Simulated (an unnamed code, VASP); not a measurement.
# CdS in VASP and in the unnamed code

The input INCAR:

```
SYSTEM = CdS
PREC = Accurate
ENCUT = 500
EDIFF = 1E-6
ISMEAR = 0
SIGMA = 0.02
LREAL = .False.
LASPH = .True.
NELM = 120
ALGO = Normal
ISIF = 2
LWAVE = .False.
LCHARG = .True.
GGA = CA
LELF = .True.
LVHAR = .True.
NBANDS = 16
GGA_COMPAT = .False.
```

KPOINTS

```
regular mesh
0
Gamma
  8 8 8
  0 0 0
```

The input POSCAR:

```
CdS
1.0
    0.0000000000      2.8782482531      2.8782482531
    2.8782482531      0.0000000000      2.8782482531
    2.8782482531      2.8782482531      0.0000000000
Cd S
1 1
Direct
    0.0000000000      0.0000000000      0.0000000000
    0.2500000000      0.2500000000      0.2500000000
```

Input for the unnamed code:

```yaml
crystal:
  lattice:
    - [0.0, 2.8782482531, 2.8782482531]
    - [2.8782482531, 0.0, 2.8782482531]
    - [2.8782482531, 2.8782482531, 0.0]
  atoms:
    - { symbol: Cd, position: [0.0, 0.0, 0.0] }
    - { symbol: S, position: [0.25, 0.25, 0.25] }
basis:
  ecutwfc: 420
kpoints:
  mp_grid: { grid: [8, 8, 8] }
  band_path:
    path:
      - [[0.0, 0.0, 0.0], [-0.5, -0.5, 0.0], [-0.375, -0.375, 0.25]]
      - [[-0.375, 0.0, 0.375], [0.0, 0.0, 0.0], [0.0, 0.0, 0.5], [-0.5, -0.25, 0.25], [-0.5, -0.5, 0.0]]
    npoints: 10
hamiltonian:
  xc: lda
  pseudopotentials: { kind: paw, paw: { folder: soft_1 } }
scf:
  occupations: { method: gaussian, width: 0.02 }
  n_extra_bands: 7
output:
  forces: true
  stress: true
  eigenvalues: true
```

Alike in both runs: task single point; functional LDA; k mesh 8 × 8 × 8; occupations gaussian, width 0.02 eV; no spin polarisation.

|  | VASP | unnamed code |
| --- | --- | --- |
| version | VASP 6.6.1 | unnamed code |
| potentials or method | VASP PAW LDA potentials, release 64 (Cd, S), cutoff 500 eV | scalar-relativistic, plane waves, PAW |
| valence electrons in the cell | 18 | 26 |

|  | VASP | unnamed code | unnamed code less VASP |
| --- | --- | --- | --- |
| gap on the k mesh at the Fermi level (eV) | 0.98 | 0.95 | -0.030 |
| least direct gap on the mesh (eV) | 0.98 | 0.95 | -0.030 |
| pressure (GPa) | 0.6 | 0.0 | -0.54 |

LDA's correlation is that of Perdew and Zunger in VASP and of Perdew and Wang (1992) in the unnamed code. VASP's potentials hold 18 valence electrons a cell and the unnamed code's 26, so a difference there can come from the potentials and not from the codes.

Run times:

|  | VASP | unnamed code |
| --- | --- | --- |
| wall time | not given | 0.83 s |
| run on | 1 core | 4 threads |
| processor | Intel Xeon 6975P-C (Granite Rapids) | Intel Xeon 6975P-C (Granite Rapids) |
| launch command | `mpirun -np 1 vasp_std > vasp.out` | `dft run input.yaml --threads 4 --pin off --max-ram 10240MiB --backend cpu --events-out ev --progress --plain --runs-dir out` |

Each time is that of a single run on a host shared with other jobs, which can slow it. A time includes anything else that the run computed. The unnamed code was a development build.
